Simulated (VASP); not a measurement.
Set up this calculation in VASP 6.6.1, as the native input.

```
Task                   : single point
Functional             : PBEsol
Potentials or basis    : VASP PAW PBE potentials, release 64 (In_d, As)
Cutoff                 : 500 eV
k mesh                 : 6 × 6 × 6
Occupations            : gaussian, width 0.05 eV
Spin                   : no spin polarisation
Dipole correction      : no
Further INCAR settings : ALGO = Normal; EDIFF = 1e-06; NBANDS = 16
```

The structure of InAs lies in POSCAR:

```
InAs
1.0
    0.0000000000      3.0068402019      3.0068402019
    3.0068402019      0.0000000000      3.0068402019
    3.0068402019      3.0068402019      0.0000000000
In As
1 1
Direct
    0.0000000000      0.0000000000      0.0000000000
    0.2500000000      0.2500000000      0.2500000000
```

These files were run (other wordings do the same):

INCAR

```
SYSTEM = InAs
PREC = Accurate
ENCUT = 500
EDIFF = 1E-6
ISMEAR = 0
SIGMA = 0.05
LREAL = .FALSE.
LASPH = .TRUE.
NELM = 120
ALGO = Normal
ISIF = 2
LWAVE = .FALSE.
LCHARG = .FALSE.
GGA = PS
NBANDS = 16
GGA_COMPAT = .FALSE.
```

KPOINTS

```
Automatic mesh
0
G
  6 6 6
  0 0 0
```

Potentials or basis: VASP PAW PBE potentials, release 64 (In_d, As).

The run is started by

```bash
$ cat potpaw_PBE.64/In_d/POTCAR potpaw_PBE.64/As/POTCAR > POTCAR
$ mpirun -np 1 vasp_std > vasp.out
```

Results of the run:

* Pressure: 2.4 GPa
* Band gap on the k mesh: zero (filled and empty bands touch)

Caveat: semilocal functionals underestimate gaps, and a narrow one can read as zero; the PAW data sets were made with another functional, which shifts forces and pressure a little; spin-orbit coupling is left out, which moves the levels of the heavy elements.

Wall time 11 s on 1 thread of Intel(R) Xeon(R) Processor (Emerald Rapids) (shared host), peak memory 0.18 GiB.
